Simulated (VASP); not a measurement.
# SnO2 (Fm-3m) in VASP: further runs

The runs below take SnO2 through relaxation of cell and atoms, with revPBE+D4, PBEsol+D3(BJ), PBEsol+D4.

All numbers are computed with VASP 6.6.1; they aren't measurements. Logs are shortened: lines on timing, memory, paths and dates and some standing lists are left out, and cuts for length are marked.

### 1 The cell of the first run

The structure is cubic, space group Fm-3m (No. 225). Conventional cell: a = 5.148 Å, b = 5.148 Å, c = 5.148 Å, α = 90.00°, β = 90.00°, γ = 90.00°. Within 2.9 Å of Sn (site symmetry m-3m) lie 8 O at 2.23 Å. O (site symmetry -43m) has 4 Sn at 2.23 Å and 6 O at 2.57 Å within 2.9 Å.

### 2 Relaxation of cell and atoms, revPBE+D4

Contents of INCAR:

```
PREC = Accurate ; ENCUT = 600
EDIFF = 1E-6 ; ISMEAR = -1
SIGMA = 0.05 ; LREAL = False
LASPH = True ; NELM = 80
ALGO = Normal ; ISIF = 3
LWAVE = False ; LCHARG = False
GGA = RE ; IVDW = 13
IBRION = 2 ; NSW = 60
EDIFFG = -0.01
```

Contents of KPOINTS:

```
regular mesh
0
Gamma
  9 9 9
```

Contents of POSCAR:

```
SnO2
1.0
    0.0000000000      2.5741500000      2.5741500000
    2.5741500000      0.0000000000      2.5741500000
    2.5741500000      2.5741500000      0.0000000000
Sn O
1 2
Direct
    0.0000000000      0.0000000000      0.0000000000
    0.7500000000      0.7500000000      0.7500000000
    0.2500000000      0.2500000000      0.2500000000
```

Potentials or basis: VASP PAW PBE potentials, release 64 (Sn_d, O).

On the command line:

```sh
$ cat potpaw_PBE.64/Sn_d/POTCAR potpaw_PBE.64/O/POTCAR > POTCAR
$ mpirun -np 1 vasp_std > vasp.out
```

OUTCAR:

```text
PREC = Accurate
   ENCUT = 600
   EDIFF = 1E-6
   ISMEAR = -1
   LREAL = False
   LASPH = True
   NELM = 80
   ISIF = 3
   GGA = RE
   IVDW = 13
   IBRION = 2
   NSW = 60
   EDIFFG = -0.01

 ion  position               nearest neighbor table
   1  0.000  0.000  0.000-   2 2.23   3 2.23   2 2.23   2 2.23   2 2.23   3 2.23   3 2.23   3 2.23

   2  0.750  0.750  0.750-   1 2.23   1 2.23   1 2.23   1 2.23
   3  0.250  0.250  0.250-   1 2.23   1 2.23   1 2.23   1 2.23

  LATTYP: Found a face centered cubic cell.
 ALAT       =     5.1483000000

  Lattice vectors:

 A1 = (   0.0000000000,   2.5741500000,   2.5741500000)
 A2 = (   2.5741500000,   0.0000000000,   2.5741500000)
 A3 = (   2.5741500000,   2.5741500000,   0.0000000000)

Analysis of symmetry for initial positions (statically):
=====================================================================
 Subroutine PRICEL returns:
 Original cell was already a primitive cell.

 Routine SETGRP: Setting up the symmetry group for a
 face centered cubic supercell.

 Subroutine GETGRP returns: Found 48 space group operations
 (whereof 48 operations were pure point group operations)
 out of a pool of 48 trial point group operations.

The static configuration has the point symmetry O_h .

Analysis of symmetry for dynamics (positions and initial velocities):
=====================================================================
 Subroutine PRICEL returns:
 Original cell was already a primitive cell.

 Routine SETGRP: Setting up the symmetry group for a
 face centered cubic supercell.

 Subroutine GETGRP returns: Found 48 space group operations
 (whereof 48 operations were pure point group operations)
 out of a pool of 48 trial point group operations.

The dynamic configuration has the point symmetry O_h .

 Subroutine INISYM returns: Found 48 space group operations
 (whereof 48 operations are pure point group operations),
 and found     1 'primitive' translations

----------------------------------------------------------------------------------------

                                     Primitive cell

  volume of cell :      34.1139

  direct lattice vectors                    reciprocal lattice vectors
     0.000000000  2.574150000  2.574150000    -0.194238875  0.194238875  0.194238875
     2.574150000  0.000000000  2.574150000     0.194238875 -0.194238875  0.194238875
     2.574150000  2.574150000  0.000000000     0.194238875  0.194238875 -0.194238875

  length of vectors
     3.640397842  3.640397842  3.640397842     0.336431600  0.336431600  0.336431600

  position of ions in fractional coordinates (direct lattice)
     0.000000000  0.000000000  0.000000000
     0.750000000  0.750000000  0.750000000
     0.250000000  0.250000000  0.250000000

[... 66 lines left out ...]
   NGXF,Y,Z  is equivalent  to a cutoff of  27.40, 27.40, 27.40 a.u.
 SYSTEM =  unknown system
   PREC   = accura    normal or accurate (medium, high low for compatibility)
   ISTART =      0    job   : 0-new  1-cont  2-samecut
   ICHARG =      2    charge: 1-file 2-atom 10-const
   ISPIN  =      1    spin polarized calculation?
   LNONCOLLINEAR =      F non collinear calculations
   LSORBIT =      F    spin-orbit coupling
   LASPH  =      T    aspherical Exc in radial PAW
   ENCUT  =  600.0 eV  44.10 Ry    6.64 a.u.   7.27  7.27  7.27*2*pi/ulx,y,z
   NELM   =     80;   NELMIN=  2; NELMDL= -5     # of ELM steps
   EDIFF  = 0.1E-05   stopping-criterion for ELM
   LREAL  =      F    real-space projection
   EDIFFG = -.1E-01   stopping-criterion for IOM
   NSW    =     60    number of steps for IOM
   IBRION =      2    ionic relax: 0-MD 1-quasi-New 2-CG
   NFREE  =      1    steps in history (QN), initial steepest desc. (CG)
   ISIF   =      3    stress and relaxation
   ISYM   =      2    0-nonsym 1-usesym 2-fastsym
   POTIM  = 0.5000    time-step for ionic-motion
   TEBEG  =    0.0;   TEEND  =   0.0 temperature during run
   PSTRESS=    0.0 pullay stress
   NELECT =      26.0000    total number of electrons
   NUPDOWN=      -1.0000    fix difference up-down
   EMIN   =  10.00;   EMAX   =-10.00  energy-range for DOS
   EFERMI =   0.00;   METHOD = LEGACY
   ISMEAR =    -1;   SIGMA  =   0.05  broadening in eV -4-tet -1-fermi 0-gaus
   EFERMI_NEDOS =   21; number of points for ismear=-14 and -15
   IALGO  =     38    algorithm
   IMIX   =      4    mixing-type and parameters
     AMIX     =   0.40;   BMIX     =  1.00
     AMIX_MAG =   1.60;   BMIX_MAG =  1.00
  volume/ion in A,a.u.               =      11.37        76.74
  Fermi-wavevector in a.u.,A,eV,Ry     =   1.495393  2.825884 30.425363  2.236201
  Thomas-Fermi vector in A             =   2.607544
   LORBIT       =      0    0 simple, 1 ext, 2 COOP (PROOUT), +10 PAW based schemes
   GGA     = RE    functional components
   LHFCALC =     F    Hartree Fock is set to
   AEXX    =    0.0000 exact exchange contribution
   IVDW    =    13    specifies the selected vdW correction
   LEPSILON=     F    determine dielectric tensor
   LRPA    =     F    only Hartree local field effects (RPA)
 conjugate gradient relaxation of ions
 non-spin polarized calculation
  energy-cutoff  :      600.00
  volume of cell :       34.11
 maximum number of plane-waves:      1155
 NGX is ok and might be reduce to    30
   NGX = 15   NGY = 15   NGZ = 15

--------------------------------------- Ionic step        1  -------------------------------------------

 number of electron      25.9999996 magnetization

 Free energy of the ion-electron system (eV)
  ---------------------------------------------------
  ext. energy  EPLUGINS =         0.00000000
  ---------------------------------------------------
  free energy    TOTEN  =       -16.84290933 eV

  energy without entropy =      -16.84212772  energy(sigma->0) =      -16.84251853

------------------------ aborting loop because EDIFF is reached ----------------------------------------

  DFT-D4 for vdW energy calculation

  Edisp (eV):   -1.53800
[... 73 lines left out ...]
--------------------------------------- Ionic step        3  -------------------------------------------

 number of electron      25.9999999 magnetization

 Free energy of the ion-electron system (eV)
  ---------------------------------------------------
  ext. energy  EPLUGINS =         0.00000000
  ---------------------------------------------------
  free energy    TOTEN  =       -16.81732070 eV

  energy without entropy =      -16.81664766  energy(sigma->0) =      -16.81698418

 E-fermi :   7.9325     XC(G=0): -11.6280

 val. band max:        7.8845862305   @ k =   0.0000   0.0000   0.0000
 cond. band min:       9.0490483894   @ k =   0.1111   0.0000   0.0000
 fundamental gap:      1.1644621589
 Fermi energy:         7.9325219842

 k-point     1 :       0.0000    0.0000    0.0000
  band No.  band energies     occupation
      1     -12.8250      2.00000
      2     -12.8250      2.00000
      3     -12.8250      2.00000
      4     -12.6907      2.00000
      5     -12.6907      2.00000
      6     -11.7634      2.00000
[... 457 lines left out ...]
      4     -12.6750      2.00000
      5     -12.6497      2.00000
      6     -10.1430      2.00000
[... 9 lines left out ...]
     16      18.1216      0.00000
     17      19.7542      0.00000

 [... further k-points ...]

------------------------ aborting loop because EDIFF is reached ----------------------------------------

  DFT-D4 for vdW energy calculation

  Edisp (eV):   -1.57430
[... 26 lines left out ...]
  FREE ENERGIE OF THE ION-ELECTRON SYSTEM (eV)
  ---------------------------------------------------
  free  energy   TOTEN  =       -18.3916256993 eV

  energy  without entropy=      -18.3909526582  energy(sigma->0) =      -18.39128918

 reached required accuracy - stopping structural energy minimisation
```

OSZICAR:

```text
N       E                     dE             d eps       ncg     rms          rms(c)
DAV:   1     0.257032712815E+03    0.25703E+03   -0.15299E+04  1215   0.259E+03
DAV:   2     0.373179952122E+01   -0.25330E+03   -0.24678E+03  1383   0.531E+02
DAV:   3    -0.192872099283E+02   -0.23019E+02   -0.22467E+02  1321   0.151E+02
DAV:   4    -0.199277731056E+02   -0.64056E+00   -0.63941E+00  1430   0.256E+01
[... 24 lines left out ...]
DAV:   3    -0.168188018783E+02    0.12334E-01   -0.24100E-02  1502   0.426E+00    0.192E-01
DAV:   4    -0.168174237848E+02    0.13781E-02   -0.39656E-03  1714   0.164E+00    0.332E-02
DAV:   5    -0.168173597369E+02    0.64048E-04   -0.53510E-04  1258   0.247E-01    0.173E-02
DAV:   6    -0.168173211855E+02    0.38551E-04   -0.44231E-05  1453   0.805E-02    0.954E-03
DAV:   7    -0.168173207015E+02    0.48399E-06   -0.50203E-06  1552   0.431E-02
   3 F= -.18391626E+02 E0= -.18391289E+02  d E =-.107205E-01
```

CONTCAR:

```text
SnO2
   1.00000000000000
     0.0000000000000000    2.5541094360087850    2.5541094360087850
     2.5541094360087850    0.0000000000000000    2.5541094360087850
     2.5541094360087850    2.5541094360087850    0.0000000000000000
  Sn              O
     1     2
Direct
     0.0000000000000000    0.0000000000000000    0.0000000000000000
     0.7500000000000000    0.7500000000000000    0.7500000000000000
     0.2500000000000000    0.2500000000000000    0.2500000000000000

  0.00000000E+00  0.00000000E+00  0.00000000E+00
  0.00000000E+00  0.00000000E+00  0.00000000E+00
  0.00000000E+00  0.00000000E+00  0.00000000E+00
```

Wall time 59 s (1 thread of Intel Xeon Platinum 8375C at 2.90GHz (Ice Lake), shared host); peak memory 0.19 GiB.

Results:

| Property | Result |
| --- | --- |
| Free energy | -18.3916 eV |
| Relaxed volume | 11.11 Å³/atom |
| Relaxed cell | a = 3.612 Å, b = 3.612 Å, c = 3.612 Å, α = 60.00°, β = 60.00°, γ = 60.00° |
| Space group after relaxing (to 0.05 Å) | Fm-3m (No. 225) |
| Energy gained by relaxing | 3.6 meV/atom |
| Ionic steps | 3 |
| Pressure after relaxing | 0.0 GPa |
| Dispersion energy per atom | -0.525 eV |

Step by step:
```csv
step,energy change (eV),largest force (eV/Å),pressure (GPa),volume (Å³)
1,0.0000,0.0000,-4.21,34.11
2,-0.0025,0.0000,4.07,32.66
3,-0.0107,0.0000,-0.01,33.32
```

Final structure:
```
Sn O
1.0
     0.00000    2.55411    2.55411
     2.55411    0.00000    2.55411
     2.55411    2.55411    0.00000
Sn O
1 2
Direct
  0.00000 0.00000 0.00000
  0.75000 0.75000 0.75000
  0.25000 0.25000 0.25000
```

Caveat: the PAW data sets were made with another functional, which shifts forces and pressure a little; spin-orbit coupling is left out, which moves the levels of the heavy elements; pairwise dispersion overbinds metals, which lowers pressure and volume.

### 3 Relaxation of cell and atoms, PBEsol+D3(BJ)

Contents of INCAR:

```
SYSTEM = SnO2
PREC = Accurate ; ENCUT = 600
EDIFF = 1E-6 ; ISMEAR = -1
SIGMA = 0.05 ; LREAL = .FALSE.
LASPH = .TRUE. ; NELM = 60
ALGO = Normal ; ISIF = 3
LWAVE = .FALSE. ; LCHARG = .FALSE.
GGA = PS ; IVDW = 12
IBRION = 2 ; NSW = 60
EDIFFG = -0.01
```

Contents of KPOINTS:

```
regular mesh
0
G
  9 9 9
  0 0 0
```

POSCAR is that of step 2.

Potentials or basis: VASP PAW PBE potentials, release 64 (Sn_d, O).

On the command line:

```sh
$ cat potpaw_PBE.64/Sn_d/POTCAR potpaw_PBE.64/O/POTCAR > POTCAR
$ mpirun -np 1 vasp_std > vasp.out
```

It took 62 s on 1 thread of Intel Xeon Platinum 8375C at 2.90GHz (Ice Lake), shared host; peak memory 0.2 GiB.

It converged, with:

```
Free energy                            : -19.8169 eV
Relaxed volume                         : 10.82 Å³/atom
Relaxed cell                           : a = 3.580 Å, b = 3.580 Å, c = 3.580 Å, α = 60.00°, β = 60.00°, γ = 60.00°
Space group after relaxing (to 0.05 Å) : Fm-3m (No. 225)
Energy gained by relaxing              : 17.5 meV/atom
Ionic steps                            : 3
Pressure after relaxing                : -0.1 GPa
Band gap on the k mesh                 : 0.31 eV, indirect (least direct gap 1.65 eV)
Dispersion energy per atom             : -0.213 eV
```

The path:
```csv
step,energy change (eV),largest force (eV/Å),pressure (GPa),volume (Å³)
1,0.0000,0.0000,-9.56,34.11
2,0.0041,0.0000,12.14,30.87
3,-0.0524,0.0000,-0.09,32.46
```

Final structure:
```xyz
3
Lattice="0.0000 2.5318 2.5318 2.5318 0.0000 2.5318 2.5318 2.5318 0.0000" Properties=species:S:1:pos:R:3 pbc="T T T"
Sn    0.0000    0.0000    0.0000
O     3.7977    3.7977    3.7977
O     1.2659    1.2659    1.2659
```

Levels at points of the mesh, in eV from the valence-band top:
```csv
k point,band 10,band 11,band 12,band 13,band 14,band 15,band 16,band 17
"(0.00, 0.00, 0.00)",-2.88,-1.34,-1.34,-1.34,0.31,7.05,7.05,7.05
```

Caveat: the PAW data sets were made with another functional, which shifts forces and pressure a little; spin-orbit coupling is left out, which moves the levels of the heavy elements. A k mesh can miss the band edges.

### 4 Relaxation of cell and atoms, PBEsol+D4

Contents of INCAR:

```
ALGO = Normal
EDIFF = 1E-6
EDIFFG = -0.01
ENCUT = 600
GGA = PS
IBRION = 2
ISIF = 3
ISMEAR = -1
IVDW = 13
LASPH = T
LCHARG = F
LREAL = F
LWAVE = F
NELM = 60
NSW = 60
PREC = Accurate
SIGMA = 0.05
```

Contents of KPOINTS:

```
k-points
0
Gamma
  9 9 9
```

POSCAR is that of step 3.

On the command line:

```sh
$ cat potpaw_PBE.64/Sn_d/POTCAR potpaw_PBE.64/O/POTCAR > POTCAR
$ mpirun -np 1 vasp_std > vasp.out
```

Run time: 62 s. Hardware: 1 thread of Intel Xeon Platinum 8375C at 2.90GHz (Ice Lake), shared host; peak memory 0.19 GiB.

Results (log left out):

```
Free energy                            : -19.6775 eV
Relaxed volume                         : 10.86 Å³/atom
Relaxed cell                           : a = 3.585 Å, b = 3.585 Å, c = 3.585 Å, α = 60.00°, β = 60.00°, γ = 60.00°
Space group after relaxing (to 0.05 Å) : Fm-3m (No. 225)
Energy gained by relaxing              : 14.7 meV/atom
Ionic steps                            : 3
Pressure after relaxing                : -0.1 GPa
Band gap on the k mesh                 : 0.27 eV, indirect (least direct gap 1.60 eV)
Dispersion energy per atom             : -0.166 eV
```

The path:
| step | energy change (eV) | largest force (eV/Å) | pressure (GPa) | volume (Å³) |
| --- | --- | --- | --- | --- |
| 1 | 0.0000 | 0.0000 | -8.76 | 34.11 |
| 2 | 0.0023 | 0.0000 | 10.80 | 31.14 |
| 3 | -0.0440 | 0.0000 | -0.07 | 32.59 |

Final structure:
```yaml
crystal:
  lattice:
    - [0.00000, 2.53517, 2.53517]
    - [2.53517, 0.00000, 2.53517]
    - [2.53517, 2.53517, 0.00000]
  atoms:
    - { symbol: Sn, position: [0.00000, 0.00000, 0.00000] }
    - { symbol: O, position: [0.75000, 0.75000, 0.75000] }
    - { symbol: O, position: [0.25000, 0.25000, 0.25000] }
```

Levels at points of the mesh, in eV from the valence-band top:
```csv
k point,band 9,band 10,band 11,band 12,band 13,band 14,band 15,band 16,band 17
"(0.00, 0.00, 0.00)",-2.87,-2.87,-1.33,-1.33,-1.33,0.27,7.04,7.04,7.04
```

Caveat: the PAW data sets were made with another functional, which shifts forces and pressure a little; spin-orbit coupling is left out, which moves the levels of the heavy elements. A k mesh can miss the band edges.

### 5 Overview

| level | gap on the mesh (eV) | pressure (GPa) | relaxed volume (Å³/atom) |
| --- | --- | --- | --- |
| revPBE+D4 | - | 0.0 | 11.11 |
| PBEsol+D3(BJ) | 0.31 | -0.1 | 10.82 |
| PBEsol+D4 | 0.27 | -0.1 | 10.86 |

Alike in all rows: task relaxation of cell and atoms; potentials or basis VASP PAW PBE potentials, release 64 (Sn_d, O); no spin polarisation; cell relaxed; k mesh 9 × 9 × 9; cutoff (eV) 600; smearing fermi-dirac 0.05 eV.

Caveats: the PAW data sets were made with another functional, which shifts forces and pressure a little; spin-orbit coupling is left out, which moves the levels of the heavy elements; pairwise dispersion overbinds metals, which lowers pressure and volume (some runs).

Total energies depend on the potentials used, so only differences within one code and one set of settings carry meaning.
